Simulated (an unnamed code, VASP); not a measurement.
**Two plane-wave programs on TaN**

```
Ta N
1.0
     0.00000    2.17427    2.17427
     2.17427    0.00000    2.17427
     2.17427    2.17427    0.00000
Ta N
1 1
Direct
  0.50000 0.50698 0.50000
  0.00000 0.90985 0.00000
```

Change from the starting cell: mode 4 frozen in at -0.196 Å and mode 6 at -0.196 Å (largest displacements).

Alike in both runs: task single point; functional LDA; k mesh 18 × 18 × 18; occupations gaussian, width 0.15 eV; no spin polarisation.

|  | VASP | unnamed code |
| --- | --- | --- |
| version | VASP 6.6.1 | unnamed code |
| potentials or method | VASP PAW LDA potentials, release 64 (Ta_sv_GW, N) | scalar-relativistic, plane waves, PAW |
| plane-wave cutoff (eV) | 700 | 520 |
| valence electrons in the cell | 18 | 18 |

The unnamed code gave:

```
gap on the k mesh at the Fermi level (eV)                     : none
pressure (GPa)                                                : 16.1
traceless stress, the component that is largest in VASP (GPa) : -16.15
rms of the force components (eV/Å)                            : 1.954
```

Task: Estimate VASP's values.

Result: gap on the k mesh at the Fermi level (eV): none; pressure (GPa): 17.5; traceless stress, the component that is largest in VASP (GPa): -16.39; rms of the force components (eV/Å): 1.993.

LDA's correlation is that of Perdew and Zunger in VASP and of Perdew and Wang (1992) in the unnamed code. Atom by atom the forces differ by 0.039 eV/Å (rms over components). A gap of «none» marks a metal or a gap that the smearing closes.

Spin-orbit coupling is off throughout.

Run times:

|  | VASP | unnamed code |
| --- | --- | --- |
| wall time | not given | 12 s |
| run on | 1 core | 1 thread |
| processor | AMD EPYC 7R43 (Zen 3) | Intel Xeon 6975P-C (Granite Rapids) |
| launch command | `mpirun -np 1 vasp_std > vasp.out` | `dft run input.yaml --threads 1 --pin off --max-ram 2048MiB --backend cpu --events-out ev --progress --plain --runs-dir out` |

Each run was timed once on a shared host, so it is rough. A run may also have computed things that aren't shown. The unnamed code was a development build.
